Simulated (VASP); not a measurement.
Input of a VASP 6.6.1 run:

The input INCAR:

```
ALGO = Normal
EDIFF = 1E-7
ENCUT = 520
GGA = PE
ISIF = 2
ISMEAR = -1
LASPH = T
LCHARG = F
LREAL = Auto
LWAVE = F
NBANDS = 80
NELM = 60
PREC = Accurate
SIGMA = 0.02
```

Contents of KPOINTS:

```
k-points
0
Gamma
  2 2 2
```

File POSCAR:

```
Cd5B3O9F
1.0
    4.0192727090     -7.8925740312      0.0051048732
    4.0192727090      7.8925740312      0.0051048732
   -0.5964397868      0.0000000000      3.5429275513
Cd B O F
5 3 9 1
Direct
    0.2506278776      0.2506278776      0.7779907276
    0.9736205958      0.7323071169      0.0865465275
    0.7323071169      0.9736205958      0.0865465275
    0.6455341322      0.2908833784      0.3860612637
    0.2908833784      0.6455341322      0.3860612637
    0.9606696641      0.3538687214      0.8358608511
    0.3538687214      0.9606696641      0.8358608511
    0.5972747788      0.5972747788      0.4733128102
    0.9104564490      0.4435628678      0.0682193643
    0.4435628678      0.9104564490      0.0682193643
    0.7587423424      0.6051505329      0.5326020003
    0.6051505329      0.7587423424      0.5326020003
    0.1519297656      0.4386509926      0.8233679643
    0.4386509926      0.1519297656      0.8233679643
    0.4256443310      0.4256443310      0.3506024657
    0.8204376265      0.1770867964      0.6365238157
    0.1770867964      0.8204376265      0.6365238157
    0.0359720308      0.0359720308      0.1638304228
```

Potentials or basis: VASP PAW PBE potentials, release 64 (Cd, B, O, F).

Launch:

```bash
$ cat potpaw_PBE.64/Cd/POTCAR potpaw_PBE.64/B/POTCAR potpaw_PBE.64/O/POTCAR potpaw_PBE.64/F/POTCAR > POTCAR
$ mpirun -np 1 vasp_std > vasp.out
```

**Question.** Estimate the pressure.

**Answer.** 0.9 GPa.

**Question.** Predict the band gap on the k mesh.

**Answer.** 1.56 eV (least direct gap 1.57 eV).

**Question.** Predict the largest force.

**Answer.** 0.054 eV/Å.

Stress tensor (GPa, compression positive):
```
0.94 0.00 0.08
0.00 0.91 0.00
0.08 0.00 0.73
```

Caveat: the k points lie up to 0.89 Å⁻¹ apart, too coarse for converged energies, forces and pressures. Expect the measured gap to be larger: semilocal functionals such as PBE lack the derivative discontinuity.

The PBE single point behind this (18 atoms in its input) needed 6.2 min of wall time on one MPI rank of Intel Xeon Platinum 8375C (Ice Lake). The host was shared with other jobs.
